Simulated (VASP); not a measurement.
# B3As5 (Pmmm) in VASP: notebook

The runs below take B3As5 through single point, with PBE.

Everything below comes from runs of VASP 6.6.1. Logs are shortened: lines on timing, memory, paths and dates and some standing lists are left out, and cuts for length are marked.

## 1. The cell of the first run

It takes space group Pmmm (No. 47, orthorhombic). Conventional cell: a = 4.650 Å, b = 5.528 Å, c = 6.895 Å, α = 90.00°, β = 90.00°, γ = 90.00°. Within 2.1 Å of B (site symmetry mm2) lie 1 B at 1.58 Å and 1 As at 1.87 Å. B (site symmetry mmm) has 2 B at 1.58 Å within 2.1 Å. As (site symmetry m) has 3 As at 2.42 to 2.88 Å and 4 B at 2.70 to 2.93 Å within 3.2 Å. Within 2.5 Å of As (site symmetry mmm) lie 2 B at 1.87 Å.

The cell was generated, and may not be a known phase.

## 2. Single point, PBE

Input file INCAR:

```
  ALGO = Normal
  EDIFF = 1E-6
  ENCUT = 500
  GGA = PE
  GGA_COMPAT = F
  ISIF = 2
  ISMEAR = 0
  LASPH = T
  LCHARG = T
  LELF = T
  LREAL = F
  LVHAR = T
  LWAVE = F
  NBANDS = 27
  NELM = 120
  PREC = Accurate
  SIGMA = 0.2
```

Input file KPOINTS:

```
k-points
0
Gamma
  4 3 3
```

Input file POSCAR:

```
B3As5
1.0
    5.5280444425      0.0000000000      0.0000000000
    0.0000000000      4.6496847024      0.0000000000
    0.0000000000      0.0000000000      6.8945084017
B As
3 5
Direct
    0.5000000000      0.5000000000      0.2705364404
    0.5000000000      0.5000000000      0.7294635596
    0.5000000000      0.5000000000      0.5000000000
    0.7392413380      0.0000000000      0.3247789420
    0.7392413380      0.0000000000      0.6752210580
    0.2607586620      0.0000000000      0.3247789420
    0.2607586620      0.0000000000      0.6752210580
    0.5000000000      0.5000000000      0.0000000000
```

Potentials or basis: VASP PAW PBE potentials, release 64 (B, As).

Launch:

```bash
$ cat potpaw_PBE.64/B/POTCAR potpaw_PBE.64/As/POTCAR > POTCAR
$ mpirun -np 1 vasp_std > vasp.out
```

OUTCAR:

```text
EDIFF = 1E-6
   ENCUT = 500
   GGA = PE
   ISIF = 2
   ISMEAR = 0
   LASPH = T
   LREAL = F
   NELM = 120
   PREC = Accurate

 ion  position               nearest neighbor table
   1  0.500  0.500  0.271-   3 1.58   8 1.87
   2  0.500  0.500  0.729-   3 1.58   8 1.87
   3  0.500  0.500  0.500-   1 1.58   2 1.58
   4  0.739  0.000  0.325-   5 2.42   6 2.65   6 2.88
   5  0.739  0.000  0.675-   4 2.42   7 2.65   7 2.88
   6  0.261  0.000  0.325-   7 2.42   4 2.65   4 2.88
   7  0.261  0.000  0.675-   6 2.42   5 2.65   5 2.88
   8  0.500  0.500  0.000-   1 1.87   2 1.87

  LATTYP: Found a simple orthorhombic cell.
 ALAT       =     4.6496847024
 B/A-ratio  =     1.1889073768
 C/A-ratio  =     1.4827905209

  Lattice vectors:

 A1 = (   0.0000000000,  -4.6496847024,   0.0000000000)
 A2 = (   5.5280444425,   0.0000000000,   0.0000000000)
 A3 = (   0.0000000000,   0.0000000000,   6.8945084017)

Analysis of symmetry for initial positions (statically):
=====================================================================
 Subroutine PRICEL returns:
 Original cell was already a primitive cell.

 Routine SETGRP: Setting up the symmetry group for a
 simple orthorhombic supercell.

 Subroutine GETGRP returns: Found  8 space group operations
 (whereof  8 operations were pure point group operations)
 out of a pool of  8 trial point group operations.

The static configuration has the point symmetry D_2h.

Analysis of symmetry for dynamics (positions and initial velocities):
=====================================================================
 Subroutine PRICEL returns:
 Original cell was already a primitive cell.

 Routine SETGRP: Setting up the symmetry group for a
 simple orthorhombic supercell.

 Subroutine GETGRP returns: Found  8 space group operations
 (whereof  8 operations were pure point group operations)
 out of a pool of  8 trial point group operations.

The dynamic configuration has the point symmetry D_2h.

 Subroutine INISYM returns: Found  8 space group operations
 (whereof  8 operations are pure point group operations),
 and found     1 'primitive' translations

----------------------------------------------------------------------------------------

                                     Primitive cell

  volume of cell :     177.2141

  direct lattice vectors                    reciprocal lattice vectors
     5.528044442  0.000000000  0.000000000     0.180895796  0.000000000  0.000000000
     0.000000000  4.649684702  0.000000000     0.000000000  0.215068346  0.000000000
     0.000000000  0.000000000  6.894508402     0.000000000  0.000000000  0.145042974

  length of vectors
     5.528044442  4.649684702  6.894508402     0.180895796  0.215068346  0.145042974

  position of ions in fractional coordinates (direct lattice)
     0.500000000  0.500000000  0.270536440
     0.500000000  0.500000000  0.729463560
     0.500000000  0.500000000  0.500000000
     0.739241338  0.000000000  0.324778942
     0.739241338  0.000000000  0.675221058
     0.260758662  0.000000000  0.324778942
     0.260758662  0.000000000  0.675221058
     0.500000000  0.500000000  0.000000000

  ion indices of the primitive-cell ions
   primitive index   ion index
                 1           1
                 2           2
                 3           3
                 4           4
                 5           5
                 6           6
                 7           7
                 8           8

----------------------------------------------------------------------------------------

 KPOINTS: k-points

Automatic generation of k-mesh.
 Grid dimensions read from file:
 generate k-points for:    4    3    3

 Generating k-lattice:

  Cartesian coordinates                     Fractional coordinates (reciprocal lattice)
     0.045223949  0.000000000  0.000000000     0.250000000  0.000000000  0.000000000
     0.000000000  0.071689449  0.000000000     0.000000000  0.333333333  0.000000000
     0.000000000  0.000000000  0.048347658     0.000000000  0.000000000  0.333333333

  Length of vectors
     0.045223949  0.071689449  0.048347658

  Shift w.r.t. Gamma in fractional coordinates (k-lattice)
     0.000000000  0.000000000  0.000000000

 Subroutine IBZKPT returns following result:
 ===========================================

 Found     12 irreducible k-points:

 Following reciprocal coordinates:
            Coordinates               Weight
  0.000000  0.000000  0.000000      1.000000
  0.250000  0.000000  0.000000      2.000000
  0.500000  0.000000  0.000000      1.000000
  0.000000  0.333333  0.000000      2.000000
  0.250000  0.333333  0.000000      4.000000
  0.500000  0.333333  0.000000      2.000000
  0.000000  0.000000  0.333333      2.000000
  0.250000  0.000000  0.333333      4.000000
  0.500000  0.000000  0.333333      2.000000
  0.000000  0.333333  0.333333      4.000000
  0.250000  0.333333  0.333333      8.000000
  0.500000  0.333333  0.333333      4.000000
   k-points           NKPTS =     12   k-points in BZ     NKDIM =     12   number of bands    NBANDS=     27
   number of dos      NEDOS =    301   number of ions     NIONS =      8
   total plane-waves  NPLWV =  72000
   dimension x,y,z NGX =    40 NGY =   36 NGZ =   50
   dimension x,y,z NGXF=    80 NGYF=   72 NGZF=  100
   ions per type =               3   5
   NGX,Y,Z   is equivalent  to a cutoff of  12.03, 12.87, 12.06 a.u.
   NGXF,Y,Z  is equivalent  to a cutoff of  24.06, 25.74, 24.11 a.u.
 SYSTEM =  unknown system
   PREC   = accura    normal or accurate (medium, high low for compatibility)
   ISTART =      0    job   : 0-new  1-cont  2-samecut
   ICHARG =      2    charge: 1-file 2-atom 10-const
   ISPIN  =      1    spin polarized calculation?
   LNONCOLLINEAR =      F non collinear calculations
   LSORBIT =      F    spin-orbit coupling
   LASPH  =      T    aspherical Exc in radial PAW
   ENCUT  =  500.0 eV  36.75 Ry    6.06 a.u.  10.08  8.48 12.57*2*pi/ulx,y,z
   NELM   =    120;   NELMIN=  2; NELMDL= -5     # of ELM steps
   EDIFF  = 0.1E-05   stopping-criterion for ELM
   LREAL  =      F    real-space projection
[... 7 lines left out ...]
   TEBEG  =    0.0;   TEEND  =   0.0 temperature during run
   PSTRESS=    0.0 pullay stress
   NELECT =      34.0000    total number of electrons
   NUPDOWN=      -1.0000    fix difference up-down
   EMIN   =  10.00;   EMAX   =-10.00  energy-range for DOS
   EFERMI =   0.00;   METHOD = LEGACY
   ISMEAR =     0;   SIGMA  =   0.20  broadening in eV -4-tet -1-fermi 0-gaus
   EFERMI_NEDOS =   21; number of points for ismear=-14 and -15
   IALGO  =     38    algorithm
   IMIX   =      4    mixing-type and parameters
     AMIX     =   0.40;   BMIX     =  1.00
     AMIX_MAG =   1.60;   BMIX_MAG =  1.00
  volume/ion in A,a.u.               =      22.15       149.49
  Fermi-wavevector in a.u.,A,eV,Ry     =   0.944209  1.784297 12.130023  0.891532
  Thomas-Fermi vector in A             =   2.071992
   LORBIT       =      0    0 simple, 1 ext, 2 COOP (PROOUT), +10 PAW based schemes
   GGA     = PE    functional components
   LHFCALC =     F    Hartree Fock is set to
   AEXX    =    0.0000 exact exchange contribution
   IVDW    =     0    specifies the selected vdW correction
   LEPSILON=     F    determine dielectric tensor
   LRPA    =     F    only Hartree local field effects (RPA)
 non-spin polarized calculation
 Gauss-broadening in eV      SIGMA  =   0.20
  energy-cutoff  :      500.00
  volume of cell :      177.21
 maximum number of plane-waves:      4522
   NGX = 21   NGY = 17   NGZ = 25

 number of electron      33.9999998 magnetization

 Free energy of the ion-electron system (eV)
  ---------------------------------------------------
  ext. energy  EPLUGINS =         0.00000000
  ---------------------------------------------------
  free energy    TOTEN  =       -36.63679218 eV

  energy without entropy =      -36.54397237  energy(sigma->0) =      -36.59038227

 E-fermi :   2.8640     XC(G=0):  -8.5959

 val. band max:        2.7917434929   @ k =   0.5000   0.3333   0.3333
 cond. band min:       2.8969859293   @ k =   0.2500   0.3333   0.0000
 fundamental gap:      0.1052424364
 Fermi energy:         2.8639831676

 k-point     1 :       0.0000    0.0000    0.0000
  band No.  band energies     occupation
      1     -11.3970      2.00000
      2      -9.2928      2.00000
      3      -8.6319      2.00000
      4      -7.8642      2.00000
      5      -5.5912      2.00000
      6      -4.8068      2.00000
[... 19 lines left out ...]
     26       7.5933      0.00000
     27       7.8113      0.00000

 k-point     2 :       0.2500    0.0000    0.0000
  band No.  band energies     occupation
      1     -11.2307      2.00000
      2      -9.2846      2.00000
      3      -8.5150      2.00000
      4      -8.4592      2.00000
      5      -5.7425      2.00000
      6      -5.2610      2.00000
[... 19 lines left out ...]
     26       7.5180      0.00000
     27       7.5382      0.00000

 k-point     3 :       0.5000    0.0000    0.0000
  band No.  band energies     occupation
      1     -11.0078      2.00000
      2      -9.2699      2.00000
      3      -9.0925      2.00000
      4      -8.2229      2.00000
      5      -6.3661      2.00000
      6      -5.0755      2.00000
[... 234 lines left out ...]
      1     -10.7058      2.00000
      2      -9.7529      2.00000
      3      -8.4185      2.00000
      4      -7.8239      2.00000
      5      -6.9239      2.00000
      6      -5.5477      2.00000
[... 19 lines left out ...]
     26       6.8316      0.00000
     27       7.3193      0.00000

 k-point    12 :       0.5000    0.3333    0.3333
  band No.  band energies     occupation
      1     -10.3804      2.00000
      2      -9.6918      2.00000
      3      -9.1350      2.00000
      4      -7.5054      2.00000
      5      -6.8358      2.00000
      6      -6.3242      2.00000
[... 19 lines left out ...]
     26       6.3240      0.00000
     27       6.9911      0.00000

------------------------ aborting loop because EDIFF is reached ----------------------------------------

  FORCE on cell =-STRESS in cart. coord.  units (eV):
  Direction    XX          YY          ZZ          XY          YZ          ZX
  --------------------------------------------------------------------------------------
  -------------------------------------------------------------------------------------
  Total        0.2101462     -0.0014470      0.5533012      0.0000000      0.0000000      0.0000000
  in kB        1.8999134     -0.0130826      5.0023476      0.0000000      0.0000000      0.0000000
  external PRESSURE =       2.2963928 kB  Pullay stress =       0.0000000 kB

 VOLUME and BASIS-vectors are now :
 -----------------------------------------------------------------------------
  energy-cutoff  :      500.00
  volume of cell :      177.21
      direct lattice vectors                 reciprocal lattice vectors
     5.528044442  0.000000000  0.000000000     0.180895796  0.000000000  0.000000000
     0.000000000  4.649684702  0.000000000     0.000000000  0.215068346  0.000000000
     0.000000000  0.000000000  6.894508402     0.000000000  0.000000000  0.145042974

 POSITION                                       TOTAL-FORCE (eV/Angst)
 -----------------------------------------------------------------------------------
      2.76402      2.32484      1.86522         0.000000      0.000000      0.128859
      2.76402      2.32484      5.02929         0.000000      0.000000     -0.128859
      2.76402      2.32484      3.44725         0.000000      0.000000      0.000000
      4.08656      0.00000      2.23919        -0.015175     -0.000000     -0.023514
      4.08656      0.00000      4.65532        -0.015175     -0.000000      0.023514
      1.44149      0.00000      2.23919         0.015175      0.000000     -0.023514
      1.44149      0.00000      4.65532         0.015175      0.000000      0.023514
      2.76402      2.32484      0.00000         0.000000      0.000000      0.000000
 -----------------------------------------------------------------------------------
    total drift:                                0.000000     -0.000000     -0.000000

  FREE ENERGIE OF THE ION-ELECTRON SYSTEM (eV)
  ---------------------------------------------------
  free  energy   TOTEN  =       -36.6367921792 eV

  energy  without entropy=      -36.5439723657  energy(sigma->0) =      -36.59038227
```

Wall time 1.7 min (1 thread of Intel Xeon 8259CL, shared host); peak memory 0.27 GiB.

What came out:

- Free energy: -36.6368 eV
- Pressure: 0.2 GPa
- Largest force: 0.129 eV/Å
- Band gap on the k mesh: zero (bands 17 and 18 overlap by 0.40 eV)

Forces in eV/Å, atoms in the order of the input:
```
B    0.000  0.000  0.129
B    0.000  0.000 -0.129
B    0.000  0.000  0.000
As  -0.015  0.000 -0.024
As  -0.015  0.000  0.024
As   0.015  0.000 -0.024
As   0.015  0.000  0.024
As   0.000  0.000  0.000
```

Stress tensor (GPa, compression positive):
```
0.19 0.00 0.00
0.00 0.00 0.00
0.00 0.00 0.50
```

Caveat: the k points lie up to 0.45 Å⁻¹ apart; semilocal functionals underestimate gaps, and a narrow one can read as zero.

## 3. Single point, PBE

This run uses another cell than the first one, of 16.18 Å³/atom.

Input file INCAR:

```
PREC = Accurate
ENCUT = 500
EDIFF = 1E-6
ISMEAR = 0
SIGMA = 0.2
LREAL = False
LASPH = True
NELM = 120
ALGO = Normal
ISIF = 2
LWAVE = False
LCHARG = False
GGA = PE
NBANDS = 27
GGA_COMPAT = False
```

Input file KPOINTS:

```
Automatic mesh
0
Gamma
  4 4 2
```

Input file POSCAR:

```
B3As5
1.0
    4.5361769446      0.0000000000      0.0000000000
    0.0000000000      3.2246328670      0.0000000000
    0.0000000000      0.0000000000      8.8513240202
B As
3 5
Direct
    0.0000000000      0.5000000000      0.8421831313
    0.0000000000      0.5000000000      0.1578168687
    0.5000000000      0.5000000000      0.5000000000
    0.0000000000      0.0000000000      0.5000000000
    0.0000000000      0.0000000000      0.0000000000
    0.5000000000      0.5000000000      0.0000000000
    0.5000000000      0.0000000000      0.6683229905
    0.5000000000      0.0000000000      0.3316770095
```

Potentials or basis: VASP PAW PBE potentials, release 64 (B, As).

Launch:

```bash
$ cat potpaw_PBE.64/B/POTCAR potpaw_PBE.64/As/POTCAR > POTCAR
$ mpirun -np 1 vasp_std > vasp.out
```

Wall time 87 s (1 thread of Intel Xeon 8259CL, shared host); peak memory 0.24 GiB.

It converged, with:

| Property | Result |
| --- | --- |
| Free energy | -34.8051 eV |
| Pressure | 0.4 GPa |
| Largest force | 0.081 eV/Å |
| Band gap on the k mesh | zero (bands 17 and 18 overlap by 2.60 eV) |

Forces on the atoms (eV/Å):
```
B    0.000  0.000 -0.081
B    0.000  0.000  0.081
B    0.000  0.000  0.000
As   0.000  0.000  0.000
As   0.000  0.000  0.000
As   0.000  0.000  0.000
As   0.000  0.000  0.039
As   0.000  0.000 -0.039
```

Stress tensor (GPa, compression positive):
```
0.38 0.00 0.00
0.00 0.39 0.00
0.00 0.00 0.29
```

Levels at points of the mesh, in eV from the Fermi level:
```
           k point  band 12  band 13  band 14  band 15  band 16  band 17  band 18  band 19  band 20  band 21
(0.00, 0.00, 0.00)    -2.54    -2.45    -1.46    -1.23     0.93     1.01     1.18     1.28     1.67     2.21
(0.50, 0.00, 0.00)    -2.14    -0.24     0.19     0.26     0.60     0.83     1.34     1.81     1.90     1.94
(0.00, 0.50, 0.00)    -4.03    -3.84    -2.38    -2.14    -2.00    -1.61    -0.69    -0.62    -0.56     0.53
(0.50, 0.50, 0.00)    -4.80    -3.59    -2.82    -2.19    -0.82     0.03     0.09     0.41     1.22     2.43
(0.00, 0.00, 0.50)    -2.57    -1.77    -1.75    -0.84    -0.66     0.36     0.87     1.85     1.88     1.96
(0.50, 0.00, 0.50)    -1.60    -1.11    -0.82    -0.10     0.24     0.81     0.93     1.09     1.60     2.29
(0.00, 0.50, 0.50)    -3.84    -2.95    -2.84    -2.29    -2.06    -0.81    -0.78    -0.27    -0.11     0.66
(0.50, 0.50, 0.50)    -4.41    -4.20    -3.61    -2.97    -1.53     1.17     1.17     1.83     2.15     2.38
```

Caveat: the k points lie up to 0.49 Å⁻¹ apart, too coarse for converged energies and pressures of a metal.

The gap in the log of VASP goes by the Fermi energy; the results here count the filled bands.